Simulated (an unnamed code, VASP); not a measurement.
## AlN: VASP beside the unnamed code

INCAR

```
SYSTEM = AlN
PREC = Accurate ; ENCUT = 520
EDIFF = 1E-6 ; ISMEAR = 0
SIGMA = 0.01 ; LREAL = .FALSE.
LASPH = .TRUE. ; NELM = 100
ALGO = Normal ; ISIF = 2
LWAVE = .FALSE. ; LCHARG = .FALSE.
GGA = CA ; NBANDS = 16
```

KPOINTS

```
Automatic mesh
0
G
  9 9 6
  0 0 0
```

Contents of POSCAR:

```
AlN
1.0
    3.1135756528      0.0000000000      0.0000000000
   -1.5567878264      2.6964356119      0.0000000000
    0.0000000000      0.0000000000      4.9831268775
Al N
2 2
Direct
    0.3333333333      0.6666666667     -0.0088552473
    0.6666666667      0.3333333333      0.4911447527
    0.3333333333      0.6666666667      0.3908552473
    0.6666666667      0.3333333333      0.8908552473
```

Input for the unnamed code:

```yaml
crystal:
  lattice:
    - [3.1135756528, 0.0, 0.0]
    - [-1.5567878264, 2.6964356119, 0.0]
    - [0.0, 0.0, 4.9831268775]
  atoms:
    - { symbol: Al, position: [0.3333333333, 0.6666666667, -0.0088552473] }
    - { symbol: Al, position: [0.6666666667, 0.3333333333, 0.4911447527] }
    - { symbol: "N", position: [0.3333333333, 0.6666666667, 0.3908552473] }
    - { symbol: "N", position: [0.6666666667, 0.3333333333, 0.8908552473] }
basis:
  ecutwfc: 420
  xc_grid: 2
kpoints:
  mp_grid: { grid: [9, 9, 6] }
hamiltonian:
  xc: lda
  pseudopotentials: { kind: paw, paw: { folder: soft_1 } }
scf:
  occupations: { method: fixed }
output:
  forces: true
  stress: true
  eigenvalues: true
  polarization: {}
```

Change from the starting cell: polar distortion scaled by 0.85.

Alike in both runs: task single point; functional LDA; k mesh 9 × 9 × 6; no spin polarisation.

|  | VASP | unnamed code |
| --- | --- | --- |
| version | VASP 6.6.1 | unnamed code |
| potentials or method | VASP PAW LDA potentials, release 64 (Al, N), cutoff 520 eV | scalar-relativistic, plane waves, PAW |
| occupations | gaussian, width 0.01 eV | fixed |
| valence electrons in the cell | 16 | 16 |

VASP gave:

- gap on the k mesh at the Fermi level (eV): 3.93
- least direct gap on the mesh (eV): 3.93
- pressure (GPa): -3.8
- traceless stress, the component that is largest in VASP (GPa): -6.21
- rms of the force components (eV/Å): 0.492

Problem. What did the unnamed code give for the same quantities?

Solution. gap on the k mesh at the Fermi level (eV): 3.92; least direct gap on the mesh (eV): 3.92; pressure (GPa): -4.4; traceless stress, the component that is largest in VASP (GPa): -5.97; rms of the force components (eV/Å): 0.484.

LDA's correlation is that of Perdew and Zunger in VASP and of Perdew and Wang (1992) in the unnamed code. Atom by atom the forces differ by 0.009 eV/Å (rms over components).

How long it took:

- unnamed code: 1.5 s of wall time on 4 threads of an Intel Xeon Platinum 8488C (Sapphire Rapids), started by `dft run input.yaml --threads 4 --pin off --max-ram 10240MiB --backend cpu --events-out ev --progress --plain --runs-dir out`.

Each time is that of a single run on a host shared with other jobs, which can slow it. A time includes anything else that the run computed. The unnamed code was a development build. These times show the scale of the cost.
